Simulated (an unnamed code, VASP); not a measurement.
**Two plane-wave programs on NaInSe**

File INCAR:

```
SYSTEM = NaInSe
PREC = Accurate ; ENCUT = 600
EDIFF = 1E-6 ; ISMEAR = 0
SIGMA = 0.1 ; LREAL = .FALSE.
LASPH = .TRUE. ; NELM = 100
ALGO = Normal ; ISIF = 3
LWAVE = .FALSE. ; LCHARG = .FALSE.
GGA = PE ; IBRION = 2
NSW = 90 ; EDIFFG = -0.04
```

Contents of KPOINTS:

```
Automatic mesh
0
G
  6 6 4
  0 0 0
```

Contents of POSCAR:

```
NaInSe
1.0
    4.1602651500      0.0000000000      0.0000000000
   -2.0801325800      3.6028953100      0.0000000000
    0.0000000000      0.0000000000      5.2877439800
Na In Se
1 1 1
Direct
    0.0000000000      0.0000000000      0.5000000000
    0.0000000000      0.0000000000      0.0000000000
    0.6666666700      0.3333333300      0.0000000000
```

Input for the unnamed code:

```yaml
crystal:
  lattice:
    - [4.16026515, 0.0, 0.0]
    - [-2.08013258, 3.60289531, 0.0]
    - [0.0, 0.0, 5.28774398]
  atoms:
    - { symbol: Na, position: [0.0, 0.0, 0.5] }
    - { symbol: In, position: [0.0, 0.0, 0.0] }
    - { symbol: Se, position: [0.66666667, 0.33333333, 0.0] }
basis:
  ecutwfc: 420
kpoints:
  mp_grid: { grid: [6, 6, 4] }
hamiltonian:
  xc: pbe
scf:
  occupations: { method: gaussian, width: 0.1 }
  lower_state_search: "off"
output:
  forces: true
  stress: true
  eigenvalues: true
relax:
  adjacent_minimum: "off"
  f_tol: 0.04
  max_steps: 70
  cell: { stress_tol: 0.4 }
```

Alike in both runs: task relaxation of cell and atoms; functional PBE; k mesh 6 × 6 × 4; occupations gaussian, width 0.1 eV; no spin polarisation.

|  | VASP | unnamed code |
| --- | --- | --- |
| version | VASP 6.6.1 | unnamed code |
| potentials or method | VASP PAW PBE potentials, release 64 (Na_pv, In_d, Se), cutoff 600 eV | scalar-relativistic, plane waves, PAW |
| valence electrons in the cell | 26 | 38 |

VASP gave:

```
gap on the k mesh at the Fermi level, each at its own relaxed structure (eV) : none
relaxed volume (Å³/atom)                                                     : 42.73
relaxed cell length with the largest relative difference (Å)                 : 6.071
```

**Question.** Estimate the unnamed code's values.

**Answer.** gap on the k mesh at the Fermi level, each at its own relaxed structure (eV): none; relaxed volume (Å³/atom): 42.68; relaxed cell length with the largest relative difference (Å): 6.066.

A gap of «none» marks a metal or a gap that the smearing closes. VASP's potentials hold 26 valence electrons a cell and the unnamed code's 38, so a difference there can come from the potentials and not from the codes.

Noted on VASP's run: the volume moved by over 15 %.

Cost of the runs:

|  | unnamed code | VASP |
| --- | --- | --- |
| wall time | 51 s | not given |
| run on | 1 thread | 1 core |
| processor | Intel Xeon at 2.7 GHz | Intel Xeon Platinum 8488C (Sapphire Rapids) |
| launch command | `dft run input.yaml --threads 1 --pin off --max-ram 2560MiB --backend cpu --events-out ev --progress --plain --runs-dir out` | `mpirun -np 1 vasp_std > vasp.out` |

Each time is that of a single run on a shared host, so it is rough. The unnamed code's time covers its whole relaxation, of 9 steps. The unnamed code was a development build. These times show the scale of the cost.
